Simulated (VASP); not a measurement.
# GaN in VASP: single point with HSE06

Aim: the single point of GaN with HSE06.

Program: VASP 6.6.1. These are calculated values, not measurements. Logs are shortened: lines on timing, memory, paths and dates and some standing lists are left out, and cuts for length are marked.

## (1) The cell of the first run

The cell holds a slab with vacuum, 2 atoms: a = 3.174 Å, b = 3.174 Å, c = 21.340 Å, α = 90.00°, β = 90.00°, γ = 120.00°.

## (2) Single point, HSE06

File POSCAR:

```
GaN
1.0
    3.1741876638      0.0000000000      0.0000000000
   -1.5870938319      2.7489271532      0.0000000000
    0.0000000000      0.0000000000     21.3400000000
Ga N
1 1
Direct
    0.3333333333      0.6666666667      0.6474145236
    0.0000000000      0.0000000000      0.6479174825
```

File INCAR.step1:

```
ALGO     = Normal         # electronic algorithm
DIPOL    = 0.5 0.5 0.648
EDIFF    = 1E-5           # SCF threshold, eV
ENCUT    = 520            # plane-wave cutoff, eV
GGA      = PE             # functional
GGA_COMPAT= F            
IDIPOL   = 3            
ISIF     = 2              # what is computed and relaxed
ISMEAR   = 0              # smearing method
LASPH    = T              # aspherical terms in the spheres
LCHARG   = F              # write CHGCAR
LDIPOL   = T            
LREAL    = F              # projectors in reciprocal space
LWAVE    = T              # write WAVECAR
NBANDS   = 16             # bands
NELM     = 120            # most SCF steps
NELMDL   = -8           
PREC     = Accurate       # precision mode
SIGMA    = 0.04           # smearing width, eV
```

File INCAR.step2:

```
ALGO     = Normal         # electronic algorithm
DIPOL    = 0.5 0.5 0.648
EDIFF    = 1E-6           # SCF threshold, eV
ENCUT    = 520            # plane-wave cutoff, eV
GGA      = PE             # functional
GGA_COMPAT= F            
HFSCREEN = 0.2079         # screening, 1/A
IDIPOL   = 3            
ISIF     = 2              # what is computed and relaxed
ISMEAR   = 0              # smearing method
ISTART   = 1            
LASPH    = T              # aspherical terms in the spheres
LCHARG   = F              # write CHGCAR
LDIPOL   = T            
LHFCALC  = T              # exact exchange
LREAL    = F              # projectors in reciprocal space
LWAVE    = F              # write WAVECAR
NBANDS   = 16             # bands
NELM     = 120            # most SCF steps
PREC     = Accurate       # precision mode
PRECFOCK = Normal       
SIGMA    = 0.04           # smearing width, eV
```

File KPOINTS:

```
k-points
0
Gamma
  6 6 1
```

Potentials or basis: VASP PAW PBE potentials, release 64 (Ga_d, N).

On the command line:

```
$ cat potpaw_PBE.64/Ga_d/POTCAR potpaw_PBE.64/N/POTCAR > POTCAR
$ cp INCAR.step1 INCAR
$ mpirun -np 1 vasp_std > vasp.out
$ cp INCAR.step2 INCAR
$ mpirun -np 1 vasp_std > vasp.out
```

OUTCAR:

```text
EDIFF = 1E-6
   ENCUT = 520
   GGA = PE
   HFSCREEN = 0.2079
   ISIF = 2
   ISMEAR = 0
   ISTART = 1
   LASPH = T
   LHFCALC = T
   LREAL = F
   NELM = 120
   PREC = Accurate
   PRECFOCK = Normal

 ion  position               nearest neighbor table
   1  0.333  0.667  0.647-   2 1.83   2 1.83   2 1.83
   2  0.000  0.000  0.648-   1 1.83   1 1.83   1 1.83

  LATTYP: Found a hexagonal cell.
 ALAT       =     3.1741876638
 C/A-ratio  =     6.7229799433

  Lattice vectors:

 A1 = (   3.1741876638,   0.0000000000,   0.0000000000)
 A2 = (  -1.5870938319,   2.7489271532,   0.0000000000)
 A3 = (   0.0000000000,   0.0000000000,  21.3400000000)

Analysis of symmetry for initial positions (statically):
=====================================================================
 Subroutine PRICEL returns:
 Original cell was already a primitive cell.

 Routine SETGRP: Setting up the symmetry group for a
 hexagonal supercell.

 Subroutine GETGRP returns: Found  6 space group operations
 (whereof  6 operations were pure point group operations)
 out of a pool of 24 trial point group operations.

The static configuration has the point symmetry C_3v.

Analysis of symmetry for dynamics (positions and initial velocities):
=====================================================================
 Subroutine PRICEL returns:
 Original cell was already a primitive cell.

 Routine SETGRP: Setting up the symmetry group for a
 hexagonal supercell.

 Subroutine GETGRP returns: Found  6 space group operations
 (whereof  6 operations were pure point group operations)
 out of a pool of 24 trial point group operations.

The dynamic configuration has the point symmetry C_3v.

 Subroutine INISYM returns: Found  6 space group operations
 (whereof  6 operations are pure point group operations),
 and found     1 'primitive' translations

----------------------------------------------------------------------------------------

                                     Primitive cell

  volume of cell :     186.2045

  direct lattice vectors                    reciprocal lattice vectors
     3.174187664  0.000000000  0.000000000     0.315041234  0.181889142  0.000000000
    -1.587093832  2.748927153  0.000000000     0.000000000  0.363778283  0.000000000
     0.000000000  0.000000000 21.340000000     0.000000000  0.000000000  0.046860356

  length of vectors
     3.174187664  3.174187664 21.340000000     0.363778283  0.363778283  0.046860356

  position of ions in fractional coordinates (direct lattice)
     0.333333333  0.666666667  0.647414524
     0.000000000  0.000000000  0.647917482

  ion indices of the primitive-cell ions
   primitive index   ion index
                 1           1
                 2           2

----------------------------------------------------------------------------------------

 KPOINTS: k-points

Automatic generation of k-mesh.
 Grid dimensions read from file:
 generate k-points for:    6    6    1

 Generating k-lattice:

  Cartesian coordinates                     Fractional coordinates (reciprocal lattice)
     0.052506872  0.030314857  0.000000000     0.166666667  0.000000000  0.000000000
     0.000000000  0.060629714  0.000000000     0.000000000  0.166666667  0.000000000
     0.000000000  0.000000000  0.046860356     0.000000000  0.000000000  1.000000000

  Length of vectors
     0.060629714  0.060629714  0.046860356

  Shift w.r.t. Gamma in fractional coordinates (k-lattice)
     0.000000000  0.000000000  0.000000000

 Subroutine IBZKPT returns following result:
 ===========================================

 Found      7 irreducible k-points:

 Following reciprocal coordinates:
            Coordinates               Weight
  0.000000  0.000000  0.000000      1.000000
  0.166667  0.000000  0.000000      6.000000
  0.333333  0.000000  0.000000      6.000000
  0.500000 -0.000000  0.000000      3.000000
  0.166667  0.166667  0.000000      6.000000
  0.333333  0.166667  0.000000     12.000000
  0.333333  0.333333  0.000000      2.000000
   k-points           NKPTS =      7   k-points in BZ     NKDIM =     36   number of bands    NBANDS=     16
   number of dos      NEDOS =    301   number of ions     NIONS =      2
   total plane-waves  NPLWV =  92160
   dimension x,y,z NGX =    24 NGY =   24 NGZ =  160
   dimension x,y,z NGXF=    48 NGYF=   48 NGZF=  320
   ions per type =               1   1
   NGX,Y,Z   is equivalent  to a cutoff of  12.57, 12.57, 12.46 a.u.
   NGXF,Y,Z  is equivalent  to a cutoff of  25.14, 25.14, 24.93 a.u.
 SYSTEM =  unknown system
   PREC   = accura    normal or accurate (medium, high low for compatibility)
   ISTART =      1    job   : 0-new  1-cont  2-samecut
   ICHARG =      0    charge: 1-file 2-atom 10-const
   ISPIN  =      1    spin polarized calculation?
   LNONCOLLINEAR =      F non collinear calculations
   LSORBIT =      F    spin-orbit coupling
   LASPH  =      T    aspherical Exc in radial PAW
   ENCUT  =  520.0 eV  38.22 Ry    6.18 a.u.   5.90  5.90 39.68*2*pi/ulx,y,z
   NELM   =    120;   NELMIN=  2; NELMDL=  0     # of ELM steps
   EDIFF  = 0.1E-05   stopping-criterion for ELM
   LREAL  =      F    real-space projection
   EDIFFG = 0.1E-04   stopping-criterion for IOM
   NSW    =      0    number of steps for IOM
   IBRION =     -1    ionic relax: 0-MD 1-quasi-New 2-CG
   NFREE  =      0    steps in history (QN), initial steepest desc. (CG)
   ISIF   =      2    stress and relaxation
   ISYM   =      3    0-nonsym 1-usesym 2-fastsym
   POTIM  = 0.5000    time-step for ionic-motion
   TEBEG  =    0.0;   TEEND  =   0.0 temperature during run
   PSTRESS=    0.0 pullay stress
   NELECT =      18.0000    total number of electrons
   NUPDOWN=      -1.0000    fix difference up-down
   EMIN   =  10.00;   EMAX   =-10.00  energy-range for DOS
   EFERMI =   0.00;   METHOD = LEGACY
   ISMEAR =     0;   SIGMA  =   0.04  broadening in eV -4-tet -1-fermi 0-gaus
   EFERMI_NEDOS =   21; number of points for ismear=-14 and -15
   IALGO  =     38    algorithm
   IMIX   =      1    mixing-type and parameters
     AMIX     =   0.40;   BMIX     =  1.00
     AMIX_MAG =   1.60;   BMIX_MAG =  1.00
  volume/ion in A,a.u.               =      93.10       628.29
  Fermi-wavevector in a.u.,A,eV,Ry     =   0.751338  1.419824  7.680616  0.564509
  Thomas-Fermi vector in A             =   1.848297
   LORBIT       =      0    0 simple, 1 ext, 2 COOP (PROOUT), +10 PAW based schemes
   GGA     = PE    functional components
   LHFCALC =     T    Hartree Fock is set to
   PRECFOCK=normal    Normal, Fast or Accurate (Low or Medium for compatibility)
   ENCUT4O =  -1.0   cutoff for four orbital integrals eV
   NKREDX  =     1    reduce k-point grid by
   NKREDY  =     1    reduce k-point grid by
   NKREDZ  =     1    reduce k-point grid by
   AEXX    =    0.2500 exact exchange contribution
   HFSCREEN=    0.2079 screening length (either q_TF or 0.3 A-1)
   HFSCREENC=   0.2079 screening length for correlation (either q_TF or 0.3 A-1)
   ENCUTFOCK=  -1.0 apply spherical cutoff to Coloumb kernel
   IVDW    =     0    specifies the selected vdW correction
   LEPSILON=     F    determine dielectric tensor
   LRPA    =     F    only Hartree local field effects (RPA)
 non-spin polarized calculation
 Gauss-broadening in eV      SIGMA  =   0.04
  energy-cutoff  :      520.00
  volume of cell :      186.20
 maximum number of plane-waves:      5040
 NGX is ok and might be reduce to    24
  NGX = 18; NGY = 18; NGZ =126

 number of electron      18.0000002 magnetization

 dipolmoment           0.000000      0.000000      0.003631 electrons x Angstroem

 Free energy of the ion-electron system (eV)
  ---------------------------------------------------
  ext. energy  EPLUGINS =         0.00000000
  ---------------------------------------------------
  free energy    TOTEN  =       -13.96099561 eV

  energy without entropy =      -13.96099561  energy(sigma->0) =      -13.96099561

 E-fermi :  -4.5222     XC(G=0):  -1.8820

 val. band max:       -4.7748474965   @ k =   0.3333   0.3333   0.0000
 cond. band min:      -1.1702260312   @ k =   0.0000   0.0000   0.0000
 fundamental gap:      3.6046214653
 Fermi energy:        -4.5221871617

 k-point     1 :       0.0000    0.0000    0.0000
  band No.  band energies     occupation
      1     -21.8143      2.00000
      2     -20.1233      2.00000
      3     -20.1233      2.00000
      4     -19.8893      2.00000
      5     -19.8893      2.00000
      6     -18.9218      2.00000
[... 8 lines left out ...]
     15       2.9892      0.00000
     16       3.5114      0.00000

 k-point     2 :       0.1667    0.0000    0.0000
  band No.  band energies     occupation
      1     -21.6320      2.00000
      2     -20.1271      2.00000
      3     -20.0473      2.00000
      4     -19.9220      2.00000
      5     -19.8940      2.00000
      6     -18.7227      2.00000
[... 8 lines left out ...]
     15       3.6516      0.00000
     16       3.8077      0.00000

 k-point     3 :       0.3333    0.0000    0.0000
  band No.  band energies     occupation
      1     -21.3511      2.00000
      2     -20.0772      2.00000
      3     -19.9849      2.00000
      4     -19.9040      2.00000
      5     -19.8881      2.00000
      6     -18.0738      2.00000
[... 8 lines left out ...]
     15       4.6467      0.00000
     16       4.8418      0.00000

 k-point     4 :       0.5000   -0.0000    0.0000
  band No.  band energies     occupation
      1     -21.2637      2.00000
      2     -20.0282      2.00000
      3     -20.0149      2.00000
      4     -19.9082      2.00000
      5     -19.8055      2.00000
      6     -17.5047      2.00000
[... 8 lines left out ...]
     15       6.0064      0.00000
     16       6.1554      0.00000

 k-point     5 :       0.1667    0.1667    0.0000
  band No.  band energies     occupation
      1     -21.4016      2.00000
      2     -20.1214      2.00000
      3     -19.9644      2.00000
      4     -19.9222      2.00000
      5     -19.9057      2.00000
      6     -18.2738      2.00000
[... 8 lines left out ...]
     15       4.3428      0.00000
     16       4.8592      0.00000

 k-point     6 :       0.3333    0.1667    0.0000
  band No.  band energies     occupation
      1     -21.2360      2.00000
      2     -20.0757      2.00000
      3     -20.0017      2.00000
      4     -19.9217      2.00000
      5     -19.8218      2.00000
      6     -17.4972      2.00000
[... 8 lines left out ...]
     15       5.8442      0.00000
     16       6.0138      0.00000

 k-point     7 :       0.3333    0.3333    0.0000
  band No.  band energies     occupation
      1     -21.1710      2.00000
      2     -20.0864      2.00000
      3     -19.9976      2.00000
      4     -19.9430      2.00000
      5     -19.8138      2.00000
      6     -17.1091      2.00000
[... 8 lines left out ...]
     15       7.3973      0.00000
     16       7.5712      0.00000

------------------------ aborting loop because EDIFF is reached ----------------------------------------

 vacuum level on the upper side and lower side of the slab       (xc-potential included)        -0.352        -0.427

  FORCE on cell =-STRESS in cart. coord.  units (eV):
  Direction    XX          YY          ZZ          XY          YZ          ZX
  --------------------------------------------------------------------------------------
  -------------------------------------------------------------------------------------
  Total        0.1833539      0.1833539     -0.0115272     -0.0000000      0.0000000      0.0000000
  in kB        1.5776490      1.5776490     -0.0991846     -0.0000000      0.0000000      0.0000000
  external PRESSURE =       1.0187045 kB  Pullay stress =       0.0000000 kB

 VOLUME and BASIS-vectors are now :
 -----------------------------------------------------------------------------
  energy-cutoff  :      520.00
  volume of cell :      186.20
      direct lattice vectors                 reciprocal lattice vectors
     3.174187664  0.000000000  0.000000000     0.315041234  0.181889142  0.000000000
    -1.587093832  2.748927153  0.000000000     0.000000000  0.363778283  0.000000000
     0.000000000  0.000000000 21.340000000     0.000000000  0.000000000  0.046860356

 POSITION                                       TOTAL-FORCE (eV/Angst)
 -----------------------------------------------------------------------------------
     -0.00000      1.83262     13.81583        -0.000000     -0.000000      0.051708
      0.00000      0.00000     13.82656         0.000000      0.000000     -0.051708
 -----------------------------------------------------------------------------------
    total drift:                               -0.000006      0.000004      0.000468

  FREE ENERGIE OF THE ION-ELECTRON SYSTEM (eV)
  ---------------------------------------------------
  free  energy   TOTEN  =       -13.9609956101 eV

  energy  without entropy=      -13.9609956101  energy(sigma->0) =      -13.96099561

 vacuum level on the upper side and lower side of the slab         0.888         0.810
```

It took 56 min on 1 thread of AMD EPYC 7R43 (Zen 3), shared host; peak memory 0.39 GiB.

Results:

- Free energy: -13.9610 eV
- Largest force: 0.052 eV/Å
- Band gap on the k mesh: 3.60 eV (least direct gap 3.79 eV)

Forces on the atoms (eV/Å):
```
Ga   0.000  0.000  0.052
N    0.000  0.000 -0.052
```

Levels at points of the mesh, in eV from the valence-band top:
```csv
k point,band 6,band 7,band 8,band 9,band 10,band 11,band 12,band 13
"(0.00, 0.00, 0.00)",-14.15,-2.85,-0.19,-0.19,3.60,5.64,5.76,6.38
"(0.50, 0.00, 0.00)",-12.73,-6.50,-2.17,-0.37,6.08,6.94,9.61,10.32
```

Caveat: the PAW data sets were made with another functional, which shifts forces and pressure a little.
